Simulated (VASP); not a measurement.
# PbS (Fm-3m) in VASP: notebook

Runs on PbS. Level: LDA. Tasks: single point, relaxation of cell and atoms.

Everything below comes from runs of VASP 6.6.1. Logs are shortened: lines on timing, memory, paths and dates and some standing lists are left out, and cuts for length are marked.

## 1. The cell of the first run

The structure is cubic, space group Fm-3m (No. 225). Conventional cell: a = 5.846 Å, b = 5.846 Å, c = 5.846 Å, α = 90.00°, β = 90.00°, γ = 90.00°. Within 3.8 Å of Pb (site symmetry m-3m) lie 6 S at 2.92 Å. Within 3.8 Å of S (site symmetry m-3m) lie 6 Pb at 2.92 Å.

## 2. Single point, LDA

File INCAR:

```
SYSTEM = PbS
ALGO = Normal
EDIFF = 1E-6
ENCUT = 500
GGA_COMPAT = .False.
ISIF = 2
ISMEAR = 0
LASPH = .True.
LCHARG = .True.
LELF = .True.
LREAL = .False.
LVHAR = .True.
LWAVE = .False.
NBANDS = 17
NELM = 120
PREC = Accurate
SIGMA = 0.01
```

File KPOINTS:

```
k-points
0
Gamma
  10 10 10
  0 0 0
```

File POSCAR:

```
PbS
1.0
    0.0000000000      2.9230646796      2.9230646796
    2.9230646796      0.0000000000      2.9230646796
    2.9230646796      2.9230646796      0.0000000000
Pb S
1 1
Direct
    0.0000000000      0.0000000000      0.0000000000
    0.5000000000      0.5000000000      0.5000000000
```

Potentials or basis: VASP PAW LDA potentials, release 64 (Pb_d, S).

Command:

```
cat potpaw_LDA.64/Pb_d/POTCAR potpaw_LDA.64/S/POTCAR > POTCAR
mpirun -np 1 vasp_std > vasp.out
```

OUTCAR:

```text
SYSTEM = PbS
   EDIFF = 1E-6
   ENCUT = 500
   ISIF = 2
   ISMEAR = 0
   LASPH = .True.
   LREAL = .False.
   NELM = 120
   PREC = Accurate

 ion  position               nearest neighbor table
   1  0.000  0.000  0.000-   2 2.92   2 2.92   2 2.92   2 2.92   2 2.92   2 2.92
   2  0.500  0.500  0.500-   1 2.92   1 2.92   1 2.92   1 2.92   1 2.92   1 2.92

  LATTYP: Found a face centered cubic cell.
 ALAT       =     5.8461293592

  Lattice vectors:

 A1 = (   0.0000000000,   2.9230646796,   2.9230646796)
 A2 = (   2.9230646796,   0.0000000000,   2.9230646796)
 A3 = (   2.9230646796,   2.9230646796,   0.0000000000)

Analysis of symmetry for initial positions (statically):
=====================================================================
 Subroutine PRICEL returns:
 Original cell was already a primitive cell.

 Routine SETGRP: Setting up the symmetry group for a
 face centered cubic supercell.

 Subroutine GETGRP returns: Found 48 space group operations
 (whereof 48 operations were pure point group operations)
 out of a pool of 48 trial point group operations.

The static configuration has the point symmetry O_h .

Analysis of symmetry for dynamics (positions and initial velocities):
=====================================================================
 Subroutine PRICEL returns:
 Original cell was already a primitive cell.

 Routine SETGRP: Setting up the symmetry group for a
 face centered cubic supercell.

 Subroutine GETGRP returns: Found 48 space group operations
 (whereof 48 operations were pure point group operations)
 out of a pool of 48 trial point group operations.

The dynamic configuration has the point symmetry O_h .

 Subroutine INISYM returns: Found 48 space group operations
 (whereof 48 operations are pure point group operations),
 and found     1 'primitive' translations

----------------------------------------------------------------------------------------

                                     Primitive cell

  volume of cell :      49.9511

  direct lattice vectors                    reciprocal lattice vectors
     0.000000000  2.923064680  2.923064680    -0.171053348  0.171053348  0.171053348
     2.923064680  0.000000000  2.923064680     0.171053348 -0.171053348  0.171053348
     2.923064680  2.923064680  0.000000000     0.171053348  0.171053348 -0.171053348

  length of vectors
     4.133837714  4.133837714  4.133837714     0.296273090  0.296273090  0.296273090

  position of ions in fractional coordinates (direct lattice)
     0.000000000  0.000000000  0.000000000
     0.500000000  0.500000000  0.500000000

  ion indices of the primitive-cell ions
   primitive index   ion index
                 1           1
                 2           2

----------------------------------------------------------------------------------------

 KPOINTS: k-points

Automatic generation of k-mesh.
 Grid dimensions read from file:
 generate k-points for:   10   10   10

 Generating k-lattice:

  Cartesian coordinates                     Fractional coordinates (reciprocal lattice)
    -0.017105335  0.017105335  0.017105335     0.100000000  0.000000000  0.000000000
     0.017105335 -0.017105335  0.017105335     0.000000000  0.100000000  0.000000000
     0.017105335  0.017105335 -0.017105335     0.000000000  0.000000000  0.100000000

  Length of vectors
     0.029627309  0.029627309  0.029627309

  Shift w.r.t. Gamma in fractional coordinates (k-lattice)
     0.000000000  0.000000000  0.000000000

 Subroutine IBZKPT returns following result:
 ===========================================

 Found     47 irreducible k-points:

 Following reciprocal coordinates:
            Coordinates               Weight
  0.000000  0.000000  0.000000      1.000000
  0.100000  0.000000  0.000000      8.000000
  0.200000  0.000000  0.000000      8.000000
  0.300000  0.000000  0.000000      8.000000
  0.400000  0.000000  0.000000      8.000000
  0.500000  0.000000  0.000000      4.000000
[... 16 lines left out ...]
  0.300000  0.300000  0.000000      6.000000
  0.400000  0.300000  0.000000     24.000000
 [... further k-points ...]
   k-points           NKPTS =     47   k-points in BZ     NKDIM =     47   number of bands    NBANDS=     17
   number of dos      NEDOS =    301   number of ions     NIONS =      2
   total plane-waves  NPLWV =  27000
   dimension x,y,z NGX =    30 NGY =   30 NGZ =   30
   dimension x,y,z NGXF=    60 NGYF=   60 NGZF=   60
   ions per type =               1   1
   NGX,Y,Z   is equivalent  to a cutoff of  12.06, 12.06, 12.06 a.u.
   NGXF,Y,Z  is equivalent  to a cutoff of  24.13, 24.13, 24.13 a.u.
 SYSTEM =  PbS
   PREC   = accura    normal or accurate (medium, high low for compatibility)
   ISTART =      0    job   : 0-new  1-cont  2-samecut
   ICHARG =      2    charge: 1-file 2-atom 10-const
   ISPIN  =      1    spin polarized calculation?
   LNONCOLLINEAR =      F non collinear calculations
   LSORBIT =      F    spin-orbit coupling
   LASPH  =      T    aspherical Exc in radial PAW
   ENCUT  =  500.0 eV  36.75 Ry    6.06 a.u.   7.54  7.54  7.54*2*pi/ulx,y,z
   NELM   =    120;   NELMIN=  2; NELMDL= -5     # of ELM steps
   EDIFF  = 0.1E-05   stopping-criterion for ELM
   LREAL  =      F    real-space projection
   EDIFFG = 0.1E-04   stopping-criterion for IOM
   NSW    =      0    number of steps for IOM
   IBRION =     -1    ionic relax: 0-MD 1-quasi-New 2-CG
   NFREE  =      0    steps in history (QN), initial steepest desc. (CG)
   ISIF   =      2    stress and relaxation
   ISYM   =      2    0-nonsym 1-usesym 2-fastsym
   POTIM  = 0.5000    time-step for ionic-motion
   TEBEG  =    0.0;   TEEND  =   0.0 temperature during run
   PSTRESS=    0.0 pullay stress
   NELECT =      20.0000    total number of electrons
   NUPDOWN=      -1.0000    fix difference up-down
   EMIN   =  10.00;   EMAX   =-10.00  energy-range for DOS
   EFERMI =   0.00;   METHOD = LEGACY
   ISMEAR =     0;   SIGMA  =   0.01  broadening in eV -4-tet -1-fermi 0-gaus
   EFERMI_NEDOS =   21; number of points for ismear=-14 and -15
   IALGO  =     38    algorithm
   IMIX   =      4    mixing-type and parameters
     AMIX     =   0.40;   BMIX     =  1.00
     AMIX_MAG =   1.60;   BMIX_MAG =  1.00
  volume/ion in A,a.u.               =      24.98       168.54
  Fermi-wavevector in a.u.,A,eV,Ry     =   1.206618  2.280177 19.809084  1.455927
  Thomas-Fermi vector in A             =   2.342280
   LORBIT       =      0    0 simple, 1 ext, 2 COOP (PROOUT), +10 PAW based schemes
   GGA     = CA    functional components
   LHFCALC =     F    Hartree Fock is set to
   AEXX    =    0.0000 exact exchange contribution
   IVDW    =     0    specifies the selected vdW correction
   LEPSILON=     F    determine dielectric tensor
   LRPA    =     F    only Hartree local field effects (RPA)
 non-spin polarized calculation
 Gauss-broadening in eV      SIGMA  =   0.01
  energy-cutoff  :      500.00
  volume of cell :       49.95
 maximum number of plane-waves:      1295
   NGX = 15   NGY = 15   NGZ = 15

 number of electron      19.9999997 magnetization

 Free energy of the ion-electron system (eV)
  ---------------------------------------------------
  ext. energy  EPLUGINS =         0.00000000
  ---------------------------------------------------
  free energy    TOTEN  =        -9.99824843 eV

  energy without entropy =       -9.99824739  energy(sigma->0) =       -9.99824791

 E-fermi :   6.2628     XC(G=0): -10.2287

 val. band max:        6.2433739174   @ k =   0.5000   0.0000   0.0000
 cond. band min:       6.2821826027   @ k =   0.5000   0.0000   0.0000
 fundamental gap:      0.0388086852
 Fermi energy:         6.2627782574

 k-point     1 :       0.0000    0.0000    0.0000
  band No.  band energies     occupation
      1     -10.6713      2.00000
      2     -10.6713      2.00000
      3     -10.6713      2.00000
      4     -10.6637      2.00000
      5     -10.6637      2.00000
      6      -7.7887      2.00000
[... 9 lines left out ...]
     16      12.7216      0.00000
     17      14.4904      0.00000

 k-point     2 :       0.1000    0.0000    0.0000
  band No.  band energies     occupation
      1     -10.6709      2.00000
      2     -10.6703      2.00000
      3     -10.6703      2.00000
      4     -10.6632      2.00000
      5     -10.6632      2.00000
      6      -7.6949      2.00000
[... 9 lines left out ...]
     16      12.9912      0.00000
     17      15.4157      0.00000

 k-point     3 :       0.2000    0.0000    0.0000
  band No.  band energies     occupation
      1     -10.6785      2.00000
      2     -10.6785      2.00000
      3     -10.6700      2.00000
      4     -10.6506      2.00000
      5     -10.6506      2.00000
      6      -7.4243      2.00000
[... 9 lines left out ...]
     16      13.5837      0.00000
     17      17.4443      0.00000

 k-point     4 :       0.3000    0.0000    0.0000
  band No.  band energies     occupation
      1     -10.6900      2.00000
      2     -10.6900      2.00000
      3     -10.6695      2.00000
      4     -10.6336      2.00000
      5     -10.6336      2.00000
      6      -7.0191      2.00000
[... 9 lines left out ...]
     16      14.4509      0.00000
     17      18.6409      0.00000

 k-point     5 :       0.4000    0.0000    0.0000
  band No.  band energies     occupation
      1     -10.6993      2.00000
      2     -10.6993      2.00000
      3     -10.6694      2.00000
      4     -10.6196      2.00000
      5     -10.6196      2.00000
      6      -6.5913      2.00000
[... 9 lines left out ...]
     16      15.5061      0.00000
     17      17.6726      0.00000

 k-point     6 :       0.5000    0.0000    0.0000
  band No.  band energies     occupation
      1     -10.7029      2.00000
      2     -10.7029      2.00000
      3     -10.6694      2.00000
      4     -10.6143      2.00000
      5     -10.6143      2.00000
      6      -6.3847      2.00000
[... 9 lines left out ...]
     16      16.1986      0.00000
     17      16.7196      0.00000

 k-point     7 :       0.1000    0.1000    0.0000
  band No.  band energies     occupation
      1     -10.6744      2.00000
      2     -10.6733      2.00000
      3     -10.6647      2.00000
      4     -10.6647      2.00000
      5     -10.6608      2.00000
      6      -7.6623      2.00000
[... 9 lines left out ...]
     16      13.5865      0.00000
     17      15.3847      0.00000

 k-point     8 :       0.2000    0.1000    0.0000
  band No.  band energies     occupation
      1     -10.6864      2.00000
      2     -10.6750      2.00000
      3     -10.6673      2.00000
      4     -10.6559      2.00000
      5     -10.6486      2.00000
      6      -7.4470      2.00000
[... 9 lines left out ...]
     16      14.2141      0.00000
     17      16.2602      0.00000
[... 203 lines left out ...]
      1     -10.7523      2.00000
      2     -10.6767      2.00000
      3     -10.6669      2.00000
      4     -10.6299      2.00000
      5     -10.6105      2.00000
      6      -6.2271      2.00000
[... 9 lines left out ...]
     16      16.6082      0.00000
     17      17.1983      0.00000

 k-point    20 :      -0.4000    0.2000    0.0000
  band No.  band energies     occupation
      1     -10.7419      2.00000
      2     -10.6840      2.00000
      3     -10.6572      2.00000
      4     -10.6326      2.00000
      5     -10.6166      2.00000
      6      -6.1740      2.00000
[... 9 lines left out ...]
     16      15.4899      0.00000
     17      17.9230      0.00000

 k-point    21 :      -0.3000    0.2000    0.0000
  band No.  band energies     occupation
      1     -10.7220      2.00000
      2     -10.6869      2.00000
      3     -10.6572      2.00000
      4     -10.6327      2.00000
      5     -10.6300      2.00000
      6      -6.4579      2.00000
[... 9 lines left out ...]
     16      16.0813      0.00000
     17      17.2971      0.00000

 k-point    22 :      -0.2000    0.2000    0.0000
  band No.  band energies     occupation
      1     -10.6998      2.00000
      2     -10.6859      2.00000
      3     -10.6642      2.00000
      4     -10.6439      2.00000
      5     -10.6326      2.00000
      6      -6.8679      2.00000
[... 9 lines left out ...]
     16      16.0334      0.00000
     17      16.4385      0.00000

 k-point    23 :       0.3000    0.3000    0.0000
  band No.  band energies     occupation
      1     -10.7717      2.00000
      2     -10.6924      2.00000
      3     -10.6433      2.00000
      4     -10.6236      2.00000
      5     -10.6236      2.00000
      6      -6.7124      2.00000
[... 9 lines left out ...]
     16      16.8670      0.00000
     17      17.0579      0.00000

 k-point    24 :       0.4000    0.3000    0.0000
  band No.  band energies     occupation
      1     -10.7975      2.00000
      2     -10.6925      2.00000
      3     -10.6455      2.00000
      4     -10.6159      2.00000
      5     -10.6112      2.00000
      6      -6.3733      2.00000
[... 9 lines left out ...]
     16      17.2425      0.00000
     17      17.8162      0.00000

 [... further k-points ...]

------------------------ aborting loop because EDIFF is reached ----------------------------------------

  FORCE on cell =-STRESS in cart. coord.  units (eV):
  Direction    XX          YY          ZZ          XY          YZ          ZX
  --------------------------------------------------------------------------------------
  -------------------------------------------------------------------------------------
  Total        0.0178303      0.0178303      0.0178303      0.0000000      0.0000000      0.0000000
  in kB        0.5719049      0.5719049      0.5719049      0.0000000      0.0000000      0.0000000
  external PRESSURE =       0.5719049 kB  Pullay stress =       0.0000000 kB

 VOLUME and BASIS-vectors are now :
 -----------------------------------------------------------------------------
  energy-cutoff  :      500.00
  volume of cell :       49.95
      direct lattice vectors                 reciprocal lattice vectors
     0.000000000  2.923064680  2.923064680    -0.171053348  0.171053348  0.171053348
     2.923064680  0.000000000  2.923064680     0.171053348 -0.171053348  0.171053348
     2.923064680  2.923064680  0.000000000     0.171053348  0.171053348 -0.171053348

 POSITION                                       TOTAL-FORCE (eV/Angst)
 -----------------------------------------------------------------------------------
      0.00000      0.00000      0.00000        -0.000000      0.000000     -0.000000
      2.92306      2.92306      2.92306         0.000000     -0.000000      0.000000
 -----------------------------------------------------------------------------------
    total drift:                               -0.000000      0.000000      0.000000

  FREE ENERGIE OF THE ION-ELECTRON SYSTEM (eV)
  ---------------------------------------------------
  free  energy   TOTEN  =        -9.9982484330 eV

  energy  without entropy=       -9.9982473876  energy(sigma->0) =       -9.99824791
```

Run time: 18 s. Hardware: 1 thread of Intel Xeon 8481C, shared host; peak memory 0.17 GiB.

Results:

```yaml
Free_energy: -9.9982 eV
Pressure: 0.1 GPa
Band_gap_on_the_k_mesh: 0.04 eV
```

Caveat: spin-orbit coupling is left out, which moves the levels of the heavy elements.

## 3. Relaxation of cell and atoms, LDA

File INCAR:

```
SYSTEM = PbS
ALGO = Normal ; EDIFF = 1E-7
EDIFFG = -0.001 ; ENCUT = 500
GGA = CA ; GGA_COMPAT = .False.
IBRION = 2 ; ISIF = 3
ISMEAR = 0 ; LASPH = .True.
LCHARG = .False. ; LREAL = .False.
LWAVE = .False. ; NELM = 120
NELMIN = 4 ; NSW = 80
PREC = Accurate ; SIGMA = 0.01
```

KPOINTS is that of step 2.

POSCAR is that of step 2.

Potentials or basis: VASP PAW LDA potentials, release 64 (Pb_d, S).

Command:

```
cat potpaw_LDA.64/Pb_d/POTCAR potpaw_LDA.64/S/POTCAR > POTCAR
mpirun -np 1 vasp_std > vasp.out
```

OUTCAR:

```text
SYSTEM = PbS
   EDIFF = 1E-7
   EDIFFG = -0.001
   ENCUT = 500
   GGA = CA
   IBRION = 2
   ISIF = 3
   ISMEAR = 0
   LASPH = .True.
   LREAL = .False.
   NELM = 120
   NELMIN = 4
   NSW = 80
   PREC = Accurate

 ion  position               nearest neighbor table
   1  0.000  0.000  0.000-   2 2.92   2 2.92   2 2.92   2 2.92   2 2.92   2 2.92
   2  0.500  0.500  0.500-   1 2.92   1 2.92   1 2.92   1 2.92   1 2.92   1 2.92

  LATTYP: Found a face centered cubic cell.
 ALAT       =     5.8461293592

  Lattice vectors:

 A1 = (   0.0000000000,   2.9230646796,   2.9230646796)
 A2 = (   2.9230646796,   0.0000000000,   2.9230646796)
 A3 = (   2.9230646796,   2.9230646796,   0.0000000000)

Analysis of symmetry for initial positions (statically):
=====================================================================
[... 413 lines left out ...]
      6      -7.7932      2.00000
      7       0.1716      2.00000
      8       3.7970      2.00000
      9       3.7970      2.00000
     10       3.7970      2.00000
     11      11.3681      0.00000
     12      11.3681      0.00000
     13      11.3681      0.00000
     14      12.7100      0.00000
[... 377 lines left out ...]
      1     -10.8089      2.00000
      2     -10.7046      2.00000
      3     -10.6577      2.00000
      4     -10.6282      2.00000
      5     -10.6236      2.00000
      6      -6.3809      2.00000
      7      -1.6079      2.00000
      8       2.2716      2.00000
      9       2.7765      2.00000
     10       3.0010      2.00000
     11       9.8233      0.00000
     12      10.2029      0.00000
     13      11.0847      0.00000
     14      11.5398      0.00000

 [... further k-points ...]

------------------------ aborting loop because EDIFF is reached ----------------------------------------

  FORCE on cell =-STRESS in cart. coord.  units (eV):
  Direction    XX          YY          ZZ          XY          YZ          ZX
  --------------------------------------------------------------------------------------
  -------------------------------------------------------------------------------------
  Total        0.0014258      0.0014258      0.0014258      0.0000000      0.0000000     -0.0000000
  in kB        0.0456848      0.0456848      0.0456848      0.0000000      0.0000000     -0.0000000
  external PRESSURE =       0.0456848 kB  Pullay stress =       0.0000000 kB
[... 17 lines left out ...]
  FREE ENERGIE OF THE ION-ELECTRON SYSTEM (eV)
  ---------------------------------------------------
  free  energy   TOTEN  =        -9.9982601386 eV

  energy  without entropy=       -9.9982597010  energy(sigma->0) =       -9.99825992

 reached required accuracy - stopping structural energy minimisation
```

Wall time 47 s (1 thread of Intel Xeon 8481C, shared host); peak memory 0.17 GiB.

Results:

- Free energy: -9.9983 eV
- Relaxed volume: 25.00 Å³/atom
- Relaxed cell: a = 4.135 Å, b = 4.135 Å, c = 4.135 Å, α = 60.00°, β = 60.00°, γ = 60.00°
- Space group after relaxing (to 0.1 Å): Fm-3m (No. 225)
- Energy gained by relaxing: 0.0 meV/atom
- Ionic steps: 7
- Pressure after relaxing: 0.0 GPa
- Band gap on the k mesh: 0.04 eV

Final structure:
```cif
data_structure
_symmetry_space_group_name_H-M 'P 1'
_symmetry_Int_Tables_number 1
_cell_length_a 4.1352
_cell_length_b 4.1352
_cell_length_c 4.1352
_cell_angle_alpha 60.000
_cell_angle_beta 60.000
_cell_angle_gamma 60.000
_cell_volume 50.00
loop_
_atom_site_label
_atom_site_type_symbol
_atom_site_fract_x
_atom_site_fract_y
_atom_site_fract_z
_atom_site_occupancy
Pb1 Pb 0.00000 0.00000 0.00000 1
S1 S 0.50000 0.50000 0.50000 1
```

Levels at points of the mesh, in eV from the valence-band top:
```csv
k point,band 8,band 9,band 10,band 11,band 12,band 13
"(0.00, 0.00, 0.00)",-2.43,-2.43,-2.43,5.14,5.14,5.14
"(0.50, 0.00, 0.00)",-1.99,-1.99,0.00,0.04,1.68,1.68
"(0.50, 0.50, 0.00)",-5.69,-3.80,-3.80,3.48,5.55,5.67
```

Caveat: spin-orbit coupling is left out, which moves the levels of the heavy elements. A k mesh can miss the band edges.
